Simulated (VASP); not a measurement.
# Cr (Im-3m) in VASP: a series of runs

The runs below take Cr through single point, with r2SCAN.

Program: VASP 6.6.1. These are calculated values, not measurements. Logs are shortened: lines on timing, memory, paths and dates and some standing lists are left out, and cuts for length are marked.

## Step 1: The cell of the first run

It takes space group Im-3m (No. 229, cubic). The conventional cell has a = 2.771 Å, b = 2.771 Å, c = 2.771 Å, α = 90.00°, β = 90.00°, γ = 90.00°. Cr (site symmetry m-3m) has 14 Cr at 2.40 to 2.77 Å within 3.2 Å.

## Step 2: Single point, r2SCAN (10.64 Å³/atom)

The input, POSCAR:

```
Cr
1.0
   -1.3857272344      1.3857272344      1.3857272344
    1.3857272344     -1.3857272344      1.3857272344
    1.3857272344      1.3857272344     -1.3857272344
Cr
1
Direct
    0.0000000000      0.0000000000      0.0000000000
```

The input, INCAR.step1:

```
SYSTEM = Cr
  ALGO = Normal
  EDIFF = 1E-5
  ENCUT = 550
  GGA = PE
  GGA_COMPAT = .False.
  ISMEAR = 0
  LASPH = .True.
  LCHARG = .False.
  LREAL = .False.
  LWAVE = .True.
  NBANDS = 12
  NELM = 120
  PREC = Accurate
  SIGMA = 0.1
```

The input, INCAR.step2:

```
SYSTEM = Cr
  ALGO = Normal
  EDIFF = 1E-6
  ENCUT = 550
  GGA_COMPAT = .False.
  ISIF = 2
  ISMEAR = 0
  ISTART = 1
  LASPH = .True.
  LCHARG = .False.
  LMIXTAU = .True.
  LREAL = .False.
  LWAVE = .False.
  METAGGA = R2SCAN
  NBANDS = 12
  NELM = 120
  PREC = Accurate
  SIGMA = 0.1
```

The input, KPOINTS:

```
k-points
0
Gamma
  20 20 20
  0 0 0
```

Potentials or basis: VASP PAW PBE potentials, release 64 (Cr_pv).

Command:

```console
$ cat potpaw_PBE.64/Cr_pv/POTCAR > POTCAR
$ cp INCAR.step1 INCAR
$ mpirun -np 1 vasp_std > vasp.out
$ cp INCAR.step2 INCAR
$ mpirun -np 1 vasp_std > vasp.out
```

OUTCAR:

```text
SYSTEM = Cr
   EDIFF = 1E-6
   ENCUT = 550
   ISIF = 2
   ISMEAR = 0
   ISTART = 1
   LASPH = .True.
   LREAL = .False.
   METAGGA = R2SCAN
   NELM = 120
   PREC = Accurate

 ion  position               nearest neighbor table
   1  0.000  0.000  0.000-

  LATTYP: Found a body centered cubic cell.
 ALAT       =     2.7714544688

  Lattice vectors:

 A1 = (  -1.3857272344,   1.3857272344,   1.3857272344)
 A2 = (   1.3857272344,  -1.3857272344,   1.3857272344)
 A3 = (   1.3857272344,   1.3857272344,  -1.3857272344)

Analysis of symmetry for initial positions (statically):
=====================================================================
 Subroutine PRICEL returns:
 Original cell was already a primitive cell.

 Routine SETGRP: Setting up the symmetry group for a
 body centered cubic supercell.

 Subroutine GETGRP returns: Found 48 space group operations
 (whereof 48 operations were pure point group operations)
 out of a pool of 48 trial point group operations.

The static configuration has the point symmetry O_h .

Analysis of symmetry for dynamics (positions and initial velocities):
=====================================================================
 Subroutine PRICEL returns:
 Original cell was already a primitive cell.

 Routine SETGRP: Setting up the symmetry group for a
 body centered cubic supercell.

 Subroutine GETGRP returns: Found 48 space group operations
 (whereof 48 operations were pure point group operations)
 out of a pool of 48 trial point group operations.

The dynamic configuration has the point symmetry O_h .

 Subroutine INISYM returns: Found 48 space group operations
 (whereof 48 operations are pure point group operations),
 and found     1 'primitive' translations

----------------------------------------------------------------------------------------

                                     Primitive cell

  volume of cell :      10.6437

  direct lattice vectors                    reciprocal lattice vectors
    -1.385727234  1.385727234  1.385727234     0.000000000  0.360821371  0.360821371
     1.385727234 -1.385727234  1.385727234     0.360821371  0.000000000  0.360821371
     1.385727234  1.385727234 -1.385727234     0.360821371  0.360821371  0.000000000

  length of vectors
     2.400149975  2.400149975  2.400149975     0.510278476  0.510278476  0.510278476

  position of ions in fractional coordinates (direct lattice)
     0.000000000  0.000000000  0.000000000

  ion indices of the primitive-cell ions
   primitive index   ion index
                 1           1
[... 80 lines left out ...]
   POTIM  = 0.5000    time-step for ionic-motion
   TEBEG  =    0.0;   TEEND  =   0.0 temperature during run
   PSTRESS=    0.0 pullay stress
   NELECT =      12.0000    total number of electrons
   NUPDOWN=      -1.0000    fix difference up-down
   EMIN   =  10.00;   EMAX   =-10.00  energy-range for DOS
   EFERMI =   0.00;   METHOD = LEGACY
   ISMEAR =     0;   SIGMA  =   0.10  broadening in eV -4-tet -1-fermi 0-gaus
   EFERMI_NEDOS =   21; number of points for ismear=-14 and -15
   IALGO  =     38    algorithm
   IMIX   =      4    mixing-type and parameters
     AMIX     =   0.40;   BMIX     =  1.00
     AMIX_MAG =   1.60;   BMIX_MAG =  1.00
  volume/ion in A,a.u.               =      10.64        71.83
  Fermi-wavevector in a.u.,A,eV,Ry     =   1.703874  3.219855 39.500256  2.903187
  Thomas-Fermi vector in A             =   2.783381
   LORBIT       =      0    0 simple, 1 ext, 2 COOP (PROOUT), +10 PAW based schemes
   METAGGA = R2SCAN    functional components
   LHFCALC =     F    Hartree Fock is set to
   AEXX    =    0.0000 exact exchange contribution
   IVDW    =     0    specifies the selected vdW correction
   LEPSILON=     F    determine dielectric tensor
   LRPA    =     F    only Hartree local field effects (RPA)
 non-spin polarized calculation
 Gauss-broadening in eV      SIGMA  =   0.10
  energy-cutoff  :      550.00
  volume of cell :       10.64
 maximum number of plane-waves:       329
   NGX =  9   NGY =  9   NGZ =  9

 number of electron      12.0000007 magnetization

 Free energy of the ion-electron system (eV)
  ---------------------------------------------------
  ext. energy  EPLUGINS =         0.00000000
  ---------------------------------------------------
  free energy    TOTEN  =       -14.76656633 eV

  energy without entropy =      -14.76368630  energy(sigma->0) =      -14.76512631

 E-fermi :  12.1651     XC(G=0): -15.5327

 val. band max:       12.1574137618   @ k =   0.4500   0.1000   0.0000
 cond. band min:      12.1796159404   @ k =  -0.2000   0.3000   0.1000
 fundamental gap:      0.0222021786
 Fermi energy:        12.1650783108

 k-point     1 :       0.0000    0.0000    0.0000
  band No.  band energies     occupation
      1     -32.0749      2.00000
      2     -32.0749      2.00000
      3     -32.0749      2.00000
      4       3.4291      2.00000
      5      11.0592      2.00000
      6      11.0592      2.00000
      7      11.0592      2.00000
      8      13.6573      0.00000
      9      13.6573      0.00000
     10      15.5078      0.00000
     11      35.8646      0.00000
     12      35.8646      0.00000
[... 331 lines left out ...]
 k-point    24 :       0.2500    0.1000   -0.0000
  band No.  band energies     occupation
      1     -32.9116      2.00000
      2     -32.3396      2.00000
      3     -32.1231      2.00000
      4       6.9118      2.00000
      5       9.8204      2.00000
      6      10.4696      2.00000
      7      13.1475      0.00000
      8      13.9308      0.00000
      9      14.1920      0.00000
     10      15.5038      0.00000
     11      28.8205      0.00000
     12      31.8810      0.00000

 [... further k-points ...]

------------------------ aborting loop because EDIFF is reached ----------------------------------------

  FORCE on cell =-STRESS in cart. coord.  units (eV):
  Direction    XX          YY          ZZ          XY          YZ          ZX
  --------------------------------------------------------------------------------------
  -------------------------------------------------------------------------------------
  Total        1.3531625      1.3531625      1.3531625      0.0000000      0.0000000      0.0000000
  in kB      203.6888612    203.6888612    203.6888612      0.0000000      0.0000000      0.0000000
  external PRESSURE =     203.6888612 kB  Pullay stress =       0.0000000 kB

 VOLUME and BASIS-vectors are now :
 -----------------------------------------------------------------------------
  energy-cutoff  :      550.00
  volume of cell :       10.64
      direct lattice vectors                 reciprocal lattice vectors
    -1.385727234  1.385727234  1.385727234     0.000000000  0.360821371  0.360821371
     1.385727234 -1.385727234  1.385727234     0.360821371  0.000000000  0.360821371
     1.385727234  1.385727234 -1.385727234     0.360821371  0.360821371  0.000000000

 POSITION                                       TOTAL-FORCE (eV/Angst)
 -----------------------------------------------------------------------------------
      0.00000      0.00000      0.00000         0.000000      0.000000     -0.000000
 -----------------------------------------------------------------------------------
    total drift:                                0.000000      0.000000      0.000000

  FREE ENERGIE OF THE ION-ELECTRON SYSTEM (eV)
  ---------------------------------------------------
  free  energy   TOTEN  =       -14.7665663300 eV

  energy  without entropy=      -14.7636862953  energy(sigma->0) =      -14.76512631
```

Run time: 3.4 min. Hardware: 1 thread of Intel Xeon (Emerald Rapids), shared host; peak memory 0.15 GiB.

Results:

* Free energy: -14.7666 eV
* Pressure: 20.4 GPa
* Band gap on the k mesh: zero (bands 6 and 7 overlap by 3.88 eV)

Caveat: the cell stands under pressure; the PAW data sets were made with another functional, which shifts forces and pressure a little; the run has no spin polarisation.

## Step 3: Single point, r2SCAN (12.00 Å³/atom)

This run uses another cell than the first one, of 12.00 Å³/atom.

The input, POSCAR:

```
Cr
1.0
   -1.4423492166      1.4423492166      1.4423492166
    1.4423492166     -1.4423492166      1.4423492166
    1.4423492166      1.4423492166     -1.4423492166
Cr
1
Direct
    0.0000000000      0.0000000000      0.0000000000
```

The input, INCAR.step1:

```
SYSTEM = Cr
ALGO     = Normal         ! electronic algorithm
EDIFF    = 1E-5           ! SCF threshold, eV
ENCUT    = 550            ! plane-wave cutoff, eV
GGA      = PE             ! functional
GGA_COMPAT= .FALSE.      
ISMEAR   = 0              ! smearing method
LASPH    = .TRUE.         ! aspherical terms in the spheres
LCHARG   = .FALSE.        ! write CHGCAR
LREAL    = .FALSE.        ! projectors in reciprocal space
LWAVE    = .TRUE.         ! write WAVECAR
NBANDS   = 12             ! bands
NELM     = 120            ! most SCF steps
PREC     = Accurate       ! precision mode
SIGMA    = 0.1            ! smearing width, eV
```

The input, INCAR.step2:

```
SYSTEM = Cr
ALGO     = Normal         ! electronic algorithm
EDIFF    = 1E-6           ! SCF threshold, eV
ENCUT    = 550            ! plane-wave cutoff, eV
GGA_COMPAT= .FALSE.      
ISIF     = 2              ! what is computed and relaxed
ISMEAR   = 0              ! smearing method
ISTART   = 1            
LASPH    = .TRUE.         ! aspherical terms in the spheres
LCHARG   = .FALSE.        ! write CHGCAR
LMIXTAU  = .TRUE.       
LREAL    = .FALSE.        ! projectors in reciprocal space
LWAVE    = .FALSE.        ! write WAVECAR
METAGGA  = R2SCAN         ! meta-GGA
NBANDS   = 12             ! bands
NELM     = 120            ! most SCF steps
PREC     = Accurate       ! precision mode
SIGMA    = 0.1            ! smearing width, eV
```

The input, KPOINTS:

```
k-points
0
G
  20 20 20
  0 0 0
```

Potentials or basis: VASP PAW PBE potentials, release 64 (Cr_pv).

Command:

```console
$ cat potpaw_PBE.64/Cr_pv/POTCAR > POTCAR
$ cp INCAR.step1 INCAR
$ mpirun -np 1 vasp_std > vasp.out
$ cp INCAR.step2 INCAR
$ mpirun -np 1 vasp_std > vasp.out
```

It took 2.5 min on 1 thread of Intel Xeon 8481C, shared host; peak memory 0.16 GiB.

It converged, with:

* Free energy: -14.7797 eV
* Pressure: -13.8 GPa
* Band gap on the k mesh: zero (bands 6 and 7 overlap by 3.27 eV)

Levels at points of the mesh, in eV from the Fermi level:
| k point | band 2 | band 3 | band 4 | band 5 | band 6 | band 7 | band 8 | band 9 | band 10 | band 11 |
| --- | --- | --- | --- | --- | --- | --- | --- | --- | --- | --- |
| (0.00, 0.00, 0.00) | -44.40 | -44.40 | -8.28 | -0.92 | -0.92 | -0.92 | 1.35 | 1.35 | 3.09 | 22.80 |
| (0.50, 0.00, 0.00) | -44.67 | -44.40 | -4.47 | -2.46 | 0.85 | 1.26 | 1.68 | 2.73 | 3.02 | 9.87 |
| (0.50, 0.50, 0.50) | -44.98 | -44.98 | -4.15 | -4.15 | 2.35 | 2.35 | 2.35 | 3.02 | 10.62 | 10.62 |

Caveat: the cell stands under tension; the PAW data sets were made with another functional, which shifts forces and pressure a little; the run has no spin polarisation. Spin polarisation is off, so any magnetic state and its effect on volume and gap are missing.

## Step 4: Single point, r2SCAN

This run uses another cell than the first one, of 11.32 Å³/atom.

The input, POSCAR:

```
Cr
1.0
   -1.4146048234      1.4146048234      1.4146048234
    1.4146048234     -1.4146048234      1.4146048234
    1.4146048234      1.4146048234     -1.4146048234
Cr
1
Direct
    0.0000000000      0.0000000000      0.0000000000
```

The input, INCAR.step1:

```
PREC     = Accurate       # precision mode
ENCUT    = 550            # plane-wave cutoff, eV
ISMEAR   = 0              # smearing method
SIGMA    = 0.1            # smearing width, eV
LREAL    = F              # projectors in reciprocal space
LASPH    = T              # aspherical terms in the spheres
NELM     = 120            # most SCF steps
NBANDS   = 12             # bands
GGA      = PE             # functional
ALGO     = Normal         # electronic algorithm
EDIFF    = 1E-5           # SCF threshold, eV
LWAVE    = T              # write WAVECAR
LCHARG   = F              # write CHGCAR
GGA_COMPAT= F
```

The input, INCAR.step2:

```
PREC     = Accurate       # precision mode
ENCUT    = 550            # plane-wave cutoff, eV
EDIFF    = 1E-6           # SCF threshold, eV
ISMEAR   = 0              # smearing method
SIGMA    = 0.1            # smearing width, eV
LREAL    = F              # projectors in reciprocal space
LASPH    = T              # aspherical terms in the spheres
NELM     = 120            # most SCF steps
ALGO     = Normal         # electronic algorithm
ISIF     = 2              # what is computed and relaxed
LWAVE    = F              # write WAVECAR
LCHARG   = F              # write CHGCAR
METAGGA  = R2SCAN         # meta-GGA
LMIXTAU  = T            
NBANDS   = 12             # bands
ISTART   = 1            
GGA_COMPAT= F
```

The input, KPOINTS:

```
regular mesh
0
Gamma
  20 20 20
```

Command:

```console
$ cat potpaw_PBE.64/Cr_pv/POTCAR > POTCAR
$ cp INCAR.step1 INCAR
$ mpirun -np 1 vasp_std > vasp.out
$ cp INCAR.step2 INCAR
$ mpirun -np 1 vasp_std > vasp.out
```

Run time: 2.1 min. Hardware: 1 thread of Intel Xeon 8481C, shared host; peak memory 0.16 GiB.

Results (log left out):

```yaml
Free_energy: -14.8091 eV
Pressure: 0.6 GPa
Band_gap_on_the_k_mesh: zero (bands 6 and 7 overlap by 3.55 eV)
```

Levels at points of the mesh, in eV from the Fermi level:
| k point | band 2 | band 3 | band 4 | band 5 | band 6 | band 7 | band 8 | band 9 | band 10 | band 11 |
| --- | --- | --- | --- | --- | --- | --- | --- | --- | --- | --- |
| (0.00, 0.00, 0.00) | -44.33 | -44.33 | -8.51 | -1.01 | -1.01 | -1.01 | 1.42 | 1.42 | 3.20 | 23.24 |
| (0.50, 0.00, 0.00) | -44.65 | -44.34 | -4.78 | -2.68 | 0.98 | 1.34 | 1.78 | 2.96 | 3.13 | 10.56 |
| (0.50, 0.50, 0.50) | -45.02 | -45.02 | -4.55 | -4.55 | 2.54 | 2.54 | 2.54 | 3.13 | 11.15 | 11.15 |

Caveat: the PAW data sets were made with another functional, which shifts forces and pressure a little; the run has no spin polarisation. Spin polarisation is off, so any magnetic state and its effect on volume and gap are missing.

## Step 5: Single point, r2SCAN (11.66 Å³/atom)

This run uses another cell than the first one, of 11.66 Å³/atom.

The input, POSCAR:

```
Cr
1.0
   -1.4286117227      1.4286117227      1.4286117227
    1.4286117227     -1.4286117227      1.4286117227
    1.4286117227      1.4286117227     -1.4286117227
Cr
1
Direct
    0.0000000000      0.0000000000      0.0000000000
```

The input, INCAR.step1:

```
SYSTEM = Cr
ALGO = Normal ; EDIFF = 1E-5
ENCUT = 550 ; GGA = PE
GGA_COMPAT = .FALSE. ; ISMEAR = 0
LASPH = .TRUE. ; LCHARG = .FALSE.
LREAL = .FALSE. ; LWAVE = .TRUE.
NBANDS = 12 ; NELM = 120
PREC = Accurate ; SIGMA = 0.1
```

The input, INCAR.step2:

```
SYSTEM = Cr
ALGO = Normal ; EDIFF = 1E-6
ENCUT = 550 ; GGA_COMPAT = .FALSE.
ISIF = 2 ; ISMEAR = 0
ISTART = 1 ; LASPH = .TRUE.
LCHARG = .FALSE. ; LMIXTAU = .TRUE.
LREAL = .FALSE. ; LWAVE = .FALSE.
METAGGA = R2SCAN ; NBANDS = 12
NELM = 120 ; PREC = Accurate
SIGMA = 0.1
```

The input, KPOINTS:

```
k-points
0
G
  20 20 20
  0 0 0
```

Command:

```console
$ cat potpaw_PBE.64/Cr_pv/POTCAR > POTCAR
$ cp INCAR.step1 INCAR
$ mpirun -np 1 vasp_std > vasp.out
$ cp INCAR.step2 INCAR
$ mpirun -np 1 vasp_std > vasp.out
```

Wall time 2.7 min (1 thread of Intel Xeon (Emerald Rapids), shared host); peak memory 0.16 GiB.

The run converged. Its results:

```yaml
Free_energy: -14.8021 eV
Pressure: -7.1 GPa
Band_gap_on_the_k_mesh: zero (bands 6 and 7 overlap by 3.41 eV)
```

Levels at points of the mesh, in eV from the Fermi level:
| k point | band 3 | band 4 | band 5 | band 6 | band 7 | band 8 | band 9 | band 10 |
| --- | --- | --- | --- | --- | --- | --- | --- | --- |
| (0.00, 0.00, 0.00) | -44.37 | -8.40 | -0.96 | -0.96 | -0.96 | 1.38 | 1.38 | 3.14 |
| (0.50, 0.00, 0.00) | -44.37 | -4.62 | -2.57 | 0.91 | 1.30 | 1.73 | 2.84 | 3.07 |
| (0.50, 0.50, 0.50) | -45.00 | -4.35 | -4.35 | 2.44 | 2.44 | 2.44 | 3.07 | 10.88 |

Caveat: the cell stands under tension; the PAW data sets were made with another functional, which shifts forces and pressure a little; the run has no spin polarisation. Spin polarisation is off, so any magnetic state and its effect on volume and gap are missing.

## Step 6: Overview

| cell | gap on the mesh (eV) | pressure (GPa) |
| --- | --- | --- |
| a = 2.400 Å, angles 109.5°, 1 atom | none | 20.4 |
| a = 2.498 Å, angles 109.5°, 1 atom | none | -13.8 |
| a = 2.450 Å, angles 109.5°, 1 atom | none | 0.6 |
| a = 2.474 Å, angles 109.5°, 1 atom | none | -7.1 |

Alike in all rows: task single point; level r2SCAN; potentials or basis VASP PAW PBE potentials, release 64 (Cr_pv); no spin polarisation; k mesh 20 × 20 × 20; cutoff (eV) 550; smearing gaussian 0.1 eV.

Caveats: the PAW data sets were made with another functional, which shifts forces and pressure a little; the run has no spin polarisation; the cell stands under tension (at least some runs); the cell stands under pressure (at least some runs).

Total energies depend on the potentials used, so only differences within one code and one set of settings carry meaning.

The gap in the log of VASP goes by the Fermi energy; the results here count the filled bands.